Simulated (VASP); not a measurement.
Input of a VASP 6.6.1 run:

Contents of INCAR:

```
ALGO = Fast
EDIFF = 1E-7
EDIFFG = -0.01
ENCUT = 600
GGA = PE
IBRION = 2
ISIF = 3
ISMEAR = 0
LASPH = True
LCHARG = False
LREAL = False
LWAVE = False
NELM = 80
NSW = 100
PREC = Accurate
SIGMA = 0.1
```

KPOINTS

```
k-points
0
Gamma
  16 16 16
```

File POSCAR:

```
CuH3
1.0
    2.7993925052      0.0000000000      0.0000000000
    0.0000000000      2.7993925052      0.0000000000
    0.0000000000      0.0000000000      2.7214156097
Cu H
1 3
Direct
    0.0000000000      0.0000000000      0.0000000000
    0.0000000000      0.5000000000      0.5000000000
    0.5000000000      0.0000000000      0.5000000000
    0.5000000000      0.5000000000      0.0000000000
```

Potentials or basis: VASP PAW PBE potentials, release 64 (Cu, H).

Run with:

```bash
$ cat potpaw_PBE.64/Cu/POTCAR potpaw_PBE.64/H/POTCAR > POTCAR
$ mpirun -np 1 vasp_std > vasp.out
```

Estimate the band gap on the k mesh.

zero (bands 7 and 8 overlap by 3.34 eV).

Predict the space group after relaxing (to 0.1 Å).

Pm-3m (No. 221).

Predict the relaxed cell.

a = 2.785 Å, b = 2.785 Å, c = 2.742 Å, α = 90.00°, β = 90.00°, γ = 90.00°.

What does it give for the relaxed volume?

5.32 Å³/atom.

Stress tensor (GPa, compression positive):
```
0.06 0.00 0.00
0.00 0.06 0.00
0.00 0.00 0.29
```

Time and hardware: the PBE cell relaxation behind this (4 atoms in its input) took 10 min on one MPI rank of virtual AMD Turin. The host was shared with other jobs.
